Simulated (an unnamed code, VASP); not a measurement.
Two plane-wave programs on CsC2

```
CELL_PARAMETERS angstrom
7.11334 0.00000 0.00000
0.00000 7.11334 0.00000
0.00000 0.00000 7.11334
ATOMIC_POSITIONS crystal
Cs 0.00000 0.00000 0.00000
Cs 0.50000 0.50000 0.50000
C 0.25000 0.25000 0.25000
C 0.25000 0.75000 0.75000
C 0.75000 0.75000 0.25000
C 0.75000 0.25000 0.75000
```

Change from the starting cell: species swapped into the Ag2O type (Pn-3m, No. 224).

Alike in both runs: functional PBE; k mesh 4 × 4 × 4; occupations gaussian, width 0.1 eV; collinear spin.

The unnamed code relaxed the structure, and its values are those at the end. VASP's run is a single point on that final structure, the one shown.

|  | VASP | unnamed code |
| --- | --- | --- |
| version | VASP 6.6.1 | unnamed code |
| potentials or method | VASP PAW PBE potentials, release 64 (Cs_sv, C) | scalar-relativistic, plane waves, PAW |
| plane-wave cutoff (eV) | 520 | 420 |
| valence electrons in the cell | 34 | 34 |

The unnamed code gave:

```
gap on the k mesh at the Fermi level (eV)                     : none
pressure (GPa)                                                : 0.3
net moment per atom (μB)                                      : 1.67
size of the moment on the site where the two differ most (μB) : 1.99
```

Problem. Estimate VASP's values.

Solution. gap on the k mesh at the Fermi level (eV): none; pressure (GPa): 0.3; net moment per atom (μB): 1.67; size of the moment on the site where the two differ most (μB): 1.10.

Site moments also hang on the region over which each program counts them. A gap of «none» marks a metal or a gap that the smearing closes.

Spin-orbit coupling is off throughout.

Time and hardware:

- unnamed code: 180 s of wall time on 1 thread of an Arm Neoverse N1, started by `dft run input.yaml --threads 1 --pin off --max-ram 2560MiB --backend cpu --events-out ev --progress --plain --runs-dir out`.

Each run was timed once on a host shared with other jobs, which can slow it. The unnamed code's time covers its whole relaxation, of 10 steps. The unnamed code was a development build. These times show the scale of the cost.
